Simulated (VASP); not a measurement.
# Al3Ru2 (Pm-3m) in VASP: single point with PBE

Aim: the single point of Al3Ru2 with PBE.

Program: VASP 6.6.1. These are calculated values, not measurements. Logs are shortened: lines on timing, memory, paths and dates and some standing lists are left out, and cuts for length are marked.

## (1) The cell of the first run

It takes space group Pm-3m (No. 221, cubic). The conventional cell has a = 4.336 Å, b = 4.336 Å, c = 4.336 Å, α = 90.00°, β = 90.00°, γ = 90.00°. Al (site symmetry 4/mmm) has 2 Ru at 2.17 Å within 2.9 Å. Within 4.0 Å of Ru (site symmetry m-3m) lie 12 Al at 3.07 Å and 8 Ru at 3.75 Å. Ru (site symmetry m-3m) has 6 Al at 2.17 Å within 2.9 Å.

## (2) Single point, PBE

The input, INCAR:

```
SYSTEM = Al3Ru2
PREC = Accurate
ENCUT = 520
EDIFF = 1E-6
ISMEAR = 0
SIGMA = 0.1
LREAL = .FALSE.
LASPH = .TRUE.
NELM = 100
ALGO = Fast
ISIF = 2
LWAVE = .FALSE.
LCHARG = .FALSE.
GGA = PE
NBANDS = 26
```

The input, KPOINTS:

```
regular mesh
0
G
  4 4 4
  0 0 0
```

The input, POSCAR:

```
Al3Ru2
1.0
    4.3356768800      0.0000000000      0.0000000000
    0.0000000000      4.3356768800      0.0000000000
    0.0000000000      0.0000000000      4.3356768800
Al Ru
3 2
Direct
    0.0000000000      0.5000000000      0.5000000000
    0.5000000000      0.0000000000      0.5000000000
    0.5000000000      0.5000000000      0.0000000000
    0.0000000000      0.0000000000      0.0000000000
    0.5000000000      0.5000000000      0.5000000000
```

Potentials or basis: VASP PAW PBE potentials, release 64 (Al, Ru_pv).

Command:

```
> cat potpaw_PBE.64/Al/POTCAR potpaw_PBE.64/Ru_pv/POTCAR > POTCAR
> mpirun -np 1 vasp_std > vasp.out
```

OUTCAR:

```text
SYSTEM = Al3Ru2
   PREC = Accurate
   ENCUT = 520
   EDIFF = 1E-6
   ISMEAR = 0
   LREAL = .FALSE.
   LASPH = .TRUE.
   NELM = 100
   ISIF = 2
   GGA = PE

 ion  position               nearest neighbor table
   1  0.000  0.500  0.500-   5 2.17   5 2.17   4 3.07   2 3.07   3 3.07   4 3.07   2 3.07   4 3.07
                             4 3.07   2 3.07   3 3.07   3 3.07   3 3.07   2 3.07
   2  0.500  0.000  0.500-   5 2.17   5 2.17   4 3.07   1 3.07   3 3.07   4 3.07   1 3.07   3 3.07
                             3 3.07   3 3.07   1 3.07   4 3.07   4 3.07   1 3.07
   3  0.500  0.500  0.000-   5 2.17   5 2.17   4 3.07   1 3.07   1 3.07   2 3.07   2 3.07   2 3.07
                             4 3.07   2 3.07   1 3.07   4 3.07   1 3.07   4 3.07
   4  0.000  0.000  0.000-   1 3.07   2 3.07   3 3.07   1 3.07   2 3.07   1 3.07   3 3.07   1 3.07
                             2 3.07   3 3.07   2 3.07   3 3.07
   5  0.500  0.500  0.500-   1 2.17   2 2.17   3 2.17   3 2.17   2 2.17   1 2.17

  LATTYP: Found a simple cubic cell.
 ALAT       =     4.3356768800

  Lattice vectors:

 A1 = (   4.3356768800,   0.0000000000,   0.0000000000)
 A2 = (   0.0000000000,   4.3356768800,   0.0000000000)
 A3 = (   0.0000000000,   0.0000000000,   4.3356768800)

Analysis of symmetry for initial positions (statically):
=====================================================================
 Subroutine PRICEL returns:
 Original cell was already a primitive cell.

 Routine SETGRP: Setting up the symmetry group for a
 simple cubic supercell.

 Subroutine GETGRP returns: Found 48 space group operations
 (whereof 48 operations were pure point group operations)
 out of a pool of 48 trial point group operations.

The static configuration has the point symmetry O_h .

Analysis of symmetry for dynamics (positions and initial velocities):
=====================================================================
 Subroutine PRICEL returns:
 Original cell was already a primitive cell.

 Routine SETGRP: Setting up the symmetry group for a
 simple cubic supercell.

 Subroutine GETGRP returns: Found 48 space group operations
 (whereof 48 operations were pure point group operations)
 out of a pool of 48 trial point group operations.

The dynamic configuration has the point symmetry O_h .

 Subroutine INISYM returns: Found 48 space group operations
 (whereof 48 operations are pure point group operations),
 and found     1 'primitive' translations

----------------------------------------------------------------------------------------

                                     Primitive cell

  volume of cell :      81.5025

  direct lattice vectors                    reciprocal lattice vectors
     4.335676880  0.000000000  0.000000000     0.230644494  0.000000000  0.000000000
     0.000000000  4.335676880  0.000000000     0.000000000  0.230644494  0.000000000
     0.000000000  0.000000000  4.335676880     0.000000000  0.000000000  0.230644494

  length of vectors
     4.335676880  4.335676880  4.335676880     0.230644494  0.230644494  0.230644494

  position of ions in fractional coordinates (direct lattice)
     0.000000000  0.500000000  0.500000000
     0.500000000  0.000000000  0.500000000
     0.500000000  0.500000000  0.000000000
     0.000000000  0.000000000  0.000000000
     0.500000000  0.500000000  0.500000000

  ion indices of the primitive-cell ions
   primitive index   ion index
                 1           1
                 2           2
                 3           3
                 4           4
                 5           5

----------------------------------------------------------------------------------------

 KPOINTS: regular mesh

Automatic generation of k-mesh.
 Grid dimensions read from file:
 generate k-points for:    4    4    4

 Generating k-lattice:

  Cartesian coordinates                     Fractional coordinates (reciprocal lattice)
     0.057661123  0.000000000  0.000000000     0.250000000  0.000000000  0.000000000
     0.000000000  0.057661123  0.000000000     0.000000000  0.250000000  0.000000000
     0.000000000  0.000000000  0.057661123     0.000000000  0.000000000  0.250000000

  Length of vectors
     0.057661123  0.057661123  0.057661123

  Shift w.r.t. Gamma in fractional coordinates (k-lattice)
     0.000000000  0.000000000  0.000000000

 Subroutine IBZKPT returns following result:
 ===========================================

 Found     10 irreducible k-points:

 Following reciprocal coordinates:
            Coordinates               Weight
  0.000000  0.000000  0.000000      1.000000
  0.250000  0.000000  0.000000      6.000000
  0.500000  0.000000  0.000000      3.000000
  0.250000  0.250000  0.000000     12.000000
  0.500000  0.250000  0.000000     12.000000
  0.500000  0.500000  0.000000      3.000000
  0.250000  0.250000  0.250000      8.000000
  0.500000  0.250000  0.250000     12.000000
  0.500000  0.500000  0.250000      6.000000
  0.500000  0.500000  0.500000      1.000000
   k-points           NKPTS =     10   k-points in BZ     NKDIM =     10   number of bands    NBANDS=     26
   number of dos      NEDOS =    301   number of ions     NIONS =      5
   total plane-waves  NPLWV =  32768
   dimension x,y,z NGX =    32 NGY =   32 NGZ =   32
   dimension x,y,z NGXF=    64 NGYF=   64 NGZF=   64
   ions per type =               3   2
   NGX,Y,Z   is equivalent  to a cutoff of  12.27, 12.27, 12.27 a.u.
   NGXF,Y,Z  is equivalent  to a cutoff of  24.54, 24.54, 24.54 a.u.
 SYSTEM =  Al3Ru2
   PREC   = accura    normal or accurate (medium, high low for compatibility)
   ISTART =      0    job   : 0-new  1-cont  2-samecut
   ICHARG =      2    charge: 1-file 2-atom 10-const
   ISPIN  =      1    spin polarized calculation?
   LNONCOLLINEAR =      F non collinear calculations
   LSORBIT =      F    spin-orbit coupling
   LASPH  =      T    aspherical Exc in radial PAW
   ENCUT  =  520.0 eV  38.22 Ry    6.18 a.u.   8.06  8.06  8.06*2*pi/ulx,y,z
   NELM   =    100;   NELMIN=  2; NELMDL= -5     # of ELM steps
   EDIFF  = 0.1E-05   stopping-criterion for ELM
   LREAL  =      F    real-space projection
   EDIFFG = 0.1E-04   stopping-criterion for IOM
   NSW    =      0    number of steps for IOM
   IBRION =     -1    ionic relax: 0-MD 1-quasi-New 2-CG
   NFREE  =      0    steps in history (QN), initial steepest desc. (CG)
   ISIF   =      2    stress and relaxation
   ISYM   =      2    0-nonsym 1-usesym 2-fastsym
   POTIM  = 0.5000    time-step for ionic-motion
   TEBEG  =    0.0;   TEEND  =   0.0 temperature during run
   PSTRESS=    0.0 pullay stress
   NELECT =      37.0000    total number of electrons
   NUPDOWN=      -1.0000    fix difference up-down
   EMIN   =  10.00;   EMAX   =-10.00  energy-range for DOS
   EFERMI =   0.00;   METHOD = LEGACY
   ISMEAR =     0;   SIGMA  =   0.10  broadening in eV -4-tet -1-fermi 0-gaus
   EFERMI_NEDOS =   21; number of points for ismear=-14 and -15
   IALGO  =     68    algorithm
   IMIX   =      4    mixing-type and parameters
     AMIX     =   0.40;   BMIX     =  1.00
     AMIX_MAG =   1.60;   BMIX_MAG =  1.00
  volume/ion in A,a.u.               =      16.30       110.00
  Fermi-wavevector in a.u.,A,eV,Ry     =   1.258206  2.377665 21.539151  1.583083
  Thomas-Fermi vector in A             =   2.391827
   LORBIT       =      0    0 simple, 1 ext, 2 COOP (PROOUT), +10 PAW based schemes
   GGA     = PE    functional components
   LHFCALC =     F    Hartree Fock is set to
   AEXX    =    0.0000 exact exchange contribution
   IVDW    =     0    specifies the selected vdW correction
   LEPSILON=     F    determine dielectric tensor
   LRPA    =     F    only Hartree local field effects (RPA)
 non-spin polarized calculation
 RMM-DIIS sequential band-by-band and
 Gauss-broadening in eV      SIGMA  =   0.10
  energy-cutoff  :      520.00
  volume of cell :       81.50
 maximum number of plane-waves:      2272
   NGX = 17   NGY = 17   NGZ = 17

 number of electron      37.0000026 magnetization

 Free energy of the ion-electron system (eV)
  ---------------------------------------------------
  ext. energy  EPLUGINS =         0.00000000
  ---------------------------------------------------
  free energy    TOTEN  =       -26.61644023 eV

  energy without entropy =      -26.60509948  energy(sigma->0) =      -26.61076985

 E-fermi :   8.4179     XC(G=0): -11.1108

 val. band max:        8.3551857200   @ k =   0.5000   0.5000   0.0000
 cond. band min:       8.6048929176   @ k =   0.5000   0.5000   0.2500
 fundamental gap:      0.2497071976
 Fermi energy:         8.4179329391

 k-point     1 :       0.0000    0.0000    0.0000
  band No.  band energies     occupation
      1     -33.9475      2.00000
      2     -33.9475      2.00000
      3     -33.9475      2.00000
      4     -33.2091      2.00000
      5     -33.2091      2.00000
      6     -33.2091      2.00000
[... 18 lines left out ...]
     25      12.8833      0.00000
     26      12.8833      0.00000

 k-point     2 :       0.2500    0.0000    0.0000
  band No.  band energies     occupation
      1     -33.9550      2.00000
      2     -33.9475      2.00000
      3     -33.9475      2.00000
      4     -33.2103      2.00000
      5     -33.2091      2.00000
      6     -33.2091      2.00000
[... 18 lines left out ...]
     25      13.2195      0.00000
     26      13.4223      0.00000

 k-point     3 :       0.5000    0.0000    0.0000
  band No.  band energies     occupation
      1     -33.9624      2.00000
      2     -33.9476      2.00000
      3     -33.9476      2.00000
      4     -33.2114      2.00000
      5     -33.2091      2.00000
      6     -33.2091      2.00000
[... 166 lines left out ...]
 k-point     9 :       0.5000    0.5000    0.2500
  band No.  band energies     occupation
      1     -33.9627      2.00000
      2     -33.9627      2.00000
      3     -33.9552      2.00000
      4     -33.2110      2.00000
      5     -33.2110      2.00000
      6     -33.2100      2.00000
[... 18 lines left out ...]
     25      15.5470      0.00000
     26      15.5470      0.00000

 k-point    10 :       0.5000    0.5000    0.5000
  band No.  band energies     occupation
      1     -33.9627      2.00000
      2     -33.9627      2.00000
      3     -33.9627      2.00000
      4     -33.2110      2.00000
      5     -33.2110      2.00000
      6     -33.2110      2.00000
[... 18 lines left out ...]
     25      17.8408      0.00000
     26      18.2207      0.00000

------------------------ aborting loop because EDIFF is reached ----------------------------------------

  FORCE on cell =-STRESS in cart. coord.  units (eV):
  Direction    XX          YY          ZZ          XY          YZ          ZX
  --------------------------------------------------------------------------------------
  -------------------------------------------------------------------------------------
  Total        8.2904717      8.2904717      8.2904717     -0.0000000      0.0000000      0.0000000
  in kB      162.9742902    162.9742902    162.9742902     -0.0000000      0.0000000      0.0000000
  external PRESSURE =     162.9742902 kB  Pullay stress =       0.0000000 kB

 VOLUME and BASIS-vectors are now :
 -----------------------------------------------------------------------------
  energy-cutoff  :      520.00
  volume of cell :       81.50
      direct lattice vectors                 reciprocal lattice vectors
     4.335676880  0.000000000  0.000000000     0.230644494  0.000000000  0.000000000
     0.000000000  4.335676880  0.000000000     0.000000000  0.230644494  0.000000000
     0.000000000  0.000000000  4.335676880     0.000000000  0.000000000  0.230644494

 POSITION                                       TOTAL-FORCE (eV/Angst)
 -----------------------------------------------------------------------------------
      0.00000      2.16784      2.16784         0.000000      0.000000      0.000000
      2.16784      0.00000      2.16784         0.000000      0.000000      0.000000
      2.16784      2.16784      0.00000         0.000000      0.000000      0.000000
      0.00000      0.00000      0.00000         0.000000      0.000000      0.000000
      2.16784      2.16784      2.16784         0.000000      0.000000      0.000000
 -----------------------------------------------------------------------------------
    total drift:                                0.000000      0.000000     -0.000000

  FREE ENERGIE OF THE ION-ELECTRON SYSTEM (eV)
  ---------------------------------------------------
  free  energy   TOTEN  =       -26.6164402278 eV

  energy  without entropy=      -26.6050994774  energy(sigma->0) =      -26.61076985
```

Wall time 47 s (1 thread of AMD EPYC 7R13, shared host); peak memory 0.15 GiB.

Results:

```
Free energy : -26.6164 eV
Pressure    : 16.3 GPa
```

Levels at points of the mesh, in eV from the Fermi level:
| k point | band 14 | band 15 | band 16 | band 17 | band 18 | band 19 | band 20 | band 21 | band 22 | band 23 |
| --- | --- | --- | --- | --- | --- | --- | --- | --- | --- | --- |
| (0.00, 0.00, 0.00) | -1.55 | -1.55 | -1.48 | -1.48 | -0.59 | -0.59 | -0.59 | 1.72 | 4.29 | 4.29 |
| (0.50, 0.00, 0.00) | -2.23 | -2.23 | -2.20 | -0.91 | -0.53 | 1.99 | 1.99 | 2.98 | 3.17 | 3.72 |
| (0.50, 0.50, 0.00) | -3.54 | -0.96 | -0.50 | -0.50 | -0.46 | -0.06 | 0.48 | 1.43 | 2.87 | 2.87 |
| (0.50, 0.50, 0.50) | -3.50 | -3.50 | -0.42 | -0.42 | -0.23 | 0.87 | 0.87 | 0.87 | 1.20 | 1.20 |

Caveat: the k points lie up to 0.36 Å⁻¹ apart.
